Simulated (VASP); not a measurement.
A run of VASP 6.6.1:

Contents of INCAR:

```
SYSTEM = KBr
PREC = Accurate ; ENCUT = 500
EDIFF = 1E-6 ; ISMEAR = 0
SIGMA = 0.01 ; LREAL = .FALSE.
LASPH = .TRUE. ; NELM = 120
ALGO = Normal ; ISIF = 2
LWAVE = .FALSE. ; LCHARG = .FALSE.
GGA = PE ; IVDW = 12
NBANDS = 15 ; ISYM = 0
GGA_COMPAT = .FALSE.
```

File KPOINTS:

```
Automatic mesh
0
Gamma
  3 3 3
  0.5 0.5 0.5
```

The input POSCAR:

```
KBr
1.0
   -0.0137095909      3.2746171372      3.2746171372
    3.2746171372     -0.0137095909      3.2746171372
    3.2746171372      3.2746171372     -0.0137095909
K Br
1 1
Direct
    0.0000000000      0.0000000000      0.0000000000
    0.5000000000      0.5000000000      0.5000000000
```

Potentials or basis: VASP PAW PBE potentials, release 64 (K_sv, Br).

Run with:

```console
$ cat potpaw_PBE.64/K_sv/POTCAR potpaw_PBE.64/Br/POTCAR > POTCAR
$ mpirun -np 1 vasp_std > vasp.out
```

Hardware: 1 thread of Intel Xeon 8481C, with other jobs on the host.

How long does it take, and how much memory?

It took 15 s on 1 thread of Intel Xeon 8481C, with other jobs on the host, peak memory 0.21 GiB. Counts: scf iterations 13, k points 14.
